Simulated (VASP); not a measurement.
## Mo30Ru (a cell with a defect): single point with PBE

System: Mo30Ru (a cell with a defect).

```
CELL_PARAMETERS angstrom
0.00000 6.32262 6.32262
6.32262 0.00000 6.32262
6.32262 6.32262 0.00000
ATOMIC_POSITIONS crystal
Mo 0.99813 0.99947 0.99964
Mo 0.12468 0.12607 0.12607
Mo 0.24612 0.24747 0.24763
Mo 0.99849 0.99985 0.50175
Mo 0.12308 0.12443 0.62657
Mo 0.25033 0.25171 0.75149
Mo 0.37913 0.38047 0.86272
Mo 0.99846 0.50174 0.99992
Mo 0.12306 0.62636 0.12456
Mo 0.25038 0.75131 0.25180
Mo 0.37911 0.86253 0.38063
Mo 0.99748 0.50033 0.50041
Mo 0.13301 0.62183 0.62197
Mo 0.24981 0.74889 0.74897
Mo 0.37020 0.87797 0.87813
Mo 0.50034 0.99984 0.99992
Mo 0.62500 0.12444 0.12458
Mo 0.74997 0.25175 0.25179
Mo 0.86120 0.38047 0.38064
Mo 0.49896 0.99885 0.50041
Mo 0.62047 0.13438 0.62195
Mo 0.74753 0.25117 0.74896
Mo 0.87661 0.37158 0.87810
Mo 0.49895 0.50031 0.99892
Mo 0.62054 0.62188 0.13440
Mo 0.74753 0.74890 0.25127
Mo 0.87669 0.87803 0.37160
Mo 0.62718 0.62856 0.62853
Mo 0.75049 0.75186 0.75189
Mo 0.87429 0.87566 0.87577
Ru 0.36942 0.37078 0.37091
```

```json
{
  "Program": "VASP 6.6.1",
  "Task": "single point",
  "Functional": "PBE",
  "Potentials or basis": "VASP PAW PBE potentials, release 64 (Mo_sv, Ru_pv)",
  "Cutoff": "400 eV",
  "k mesh": "1 × 1 × 1",
  "Occupations": "methfessel-paxton, width 0.1 eV",
  "Spin": "no spin polarisation",
  "Dipole correction": "no",
  "Further INCAR settings": "LREAL = Auto; ALGO = Normal; EDIFF = 1e-06; NBANDS = 238"
}
```

```
Pressure      : -14.1 GPa
Largest force : 0.018 eV/Å
```

Forces in eV/Å, atoms in the order of the input:
```
Mo  -0.005 -0.006 -0.001
Mo   0.000  0.002 -0.006
Mo   0.004  0.003  0.003
Mo  -0.001  0.000 -0.002
Mo  -0.007 -0.007  0.009
Mo  -0.010 -0.010  0.002
Mo  -0.002 -0.003  0.004
Mo  -0.003  0.000 -0.004
Mo  -0.001  0.009  0.001
Mo  -0.006 -0.002 -0.007
Mo  -0.002  0.000  0.003
Mo  -0.006  0.006  0.005
Mo  -0.002  0.003  0.004
Mo  -0.002  0.004  0.002
Mo  -0.004  0.001  0.003
Mo   0.001 -0.002 -0.003
Mo   0.006 -0.002 -0.001
Mo  -0.001 -0.007 -0.008
Mo   0.000 -0.003  0.001
Mo   0.006 -0.007  0.004
Mo   0.003 -0.001  0.004
Mo   0.005 -0.001  0.002
Mo   0.001 -0.002  0.002
Mo   0.006  0.004 -0.004
Mo   0.005  0.004 -0.004
Mo   0.002  0.002 -0.004
Mo   0.005  0.005 -0.008
Mo  -0.008 -0.007 -0.015
Mo   0.000 -0.001 -0.002
Mo   0.009  0.007  0.011
Ru   0.010  0.010  0.011
```

Stress tensor (GPa, compression positive):
```
-14.07   0.47   0.47
  0.47 -14.07   0.47
  0.47   0.47 -14.07
```

Levels at points of the mesh, in eV from the Fermi level:
| k point | band 215 | band 216 | band 217 | band 218 | band 219 | band 220 |
| --- | --- | --- | --- | --- | --- | --- |
| (0.00, 0.00, 0.00) | -0.72 | -0.72 | -0.18 | 0.09 | 0.09 | 0.51 |

Wall time 8.1 min on 1 thread of Intel Xeon 8259CL (shared host), peak memory 0.48 GiB.

Caveat: the k points lie up to 0.86 Å⁻¹ apart.
